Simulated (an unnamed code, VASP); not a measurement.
## Two plane-wave programs on P

Contents of INCAR:

```
SYSTEM = P
PREC     = Accurate       ! precision mode
ENCUT    = 520            ! plane-wave cutoff, eV
EDIFF    = 1E-7           ! SCF threshold, eV
ISMEAR   = -1             ! smearing method
SIGMA    = 0.02           ! smearing width, eV
LREAL    = .FALSE.        ! projectors in reciprocal space
LASPH    = .TRUE.         ! aspherical terms in the spheres
NELM     = 60             ! most SCF steps
ALGO     = Normal         ! electronic algorithm
ISIF     = 2              ! what is computed and relaxed
LWAVE    = .FALSE.        ! write WAVECAR
LCHARG   = .TRUE.         ! write CHGCAR
LDIPOL   = .TRUE.       
IDIPOL   = 3            
DIPOL    = 0.5 0.5 0.341
GGA      = PE             ! functional
LELF     = .TRUE.         ! ELF
LVHAR    = .TRUE.       
LVACPOTAV= .TRUE.       
NBANDS   = 18             ! bands
```

The input KPOINTS:

```
Automatic mesh
0
G
  6 8 1
  0 0 0
```

Contents of POSCAR:

```
P
1.0
    4.5349450219      0.0000000000      0.0000000000
    0.0000000000      3.2260267592      0.0000000000
    0.0000000000      0.0000000000     27.8195791164
P
4
Direct
    0.0872412525      0.0000000000      0.3792592997
    0.4127587475      0.5000000000      0.3792592997
    0.5872412525      0.5000000000      0.3037129308
    0.9127587475      0.0000000000      0.3037129308
```

Input for the unnamed code:

```yaml
crystal:
  lattice:
    - [4.5349450219, 0.0, 0.0]
    - [0.0, 3.2260267592, 0.0]
    - [0.0, 0.0, 27.8195791164]
  atoms:
    - { symbol: P, position: [0.0872412525, 0.0, 0.3792592997] }
    - { symbol: P, position: [0.4127587475, 0.5, 0.3792592997] }
    - { symbol: P, position: [0.5872412525, 0.5, 0.3037129308] }
    - { symbol: P, position: [0.9127587475, 0.0, 0.3037129308] }
  periodic: [true, true, false]
kpoints:
  mp_grid: { grid: [6, 8, 1] }
  band_path:
    path:
      - [0.0, 0.0, 0.0]
      - [0.5, 0.0, 0.0]
      - [0.5, 0.5, 0.0]
      - [0.0, 0.5, 0.0]
      - [0.0, -0.067708, 0.0]
    npoints: 1
hamiltonian:
  xc: pbe
scf:
  occupations: { method: fermi_dirac, width: 0.02 }
  n_extra_bands: 5
output:
  forces: true
  stress: true
  eigenvalues: true
  write_density: true
  write_potential: true
  elf: true
  volumetric_format: npy
```

Change from the starting cell: hydrostatic strain -2.0%.

Alike in both runs: task single point; functional PBE; k mesh 6 × 8 × 1; occupations fermi-dirac, width 0.02 eV; no spin polarisation.

```csv
,VASP,unnamed code
version,VASP 6.6.1,unnamed code
potentials or method,"VASP PAW PBE potentials, release 64 (P)","plane waves, PAW"
plane-wave cutoff (eV),520,420
valence electrons in the cell,20,20
```

|  | VASP | unnamed code | unnamed code less VASP |
| --- | --- | --- | --- |
| rms of the force components (eV/Å) | 0.136 | 0.167 | +0.0305 |

Atom by atom the forces differ by 0.032 eV/Å (rms over components).

Time and hardware:

|  | unnamed code | VASP |
| --- | --- | --- |
| wall time | 3.8 s | not given |
| run on | 4 threads | 1 core |
| processor | Arm Neoverse V1 | Intel Xeon 6975P-C (Granite Rapids) |
| launch command | `dft run input.yaml --threads 4 --pin off --max-ram 5529MiB --backend cpu --events-out ev --progress --plain --runs-dir out` | `mpirun -np 1 vasp_std > vasp.out` |

Each run was timed once on a host shared with other jobs, which can slow it. A time includes anything else that the run computed. The unnamed code was a development build.
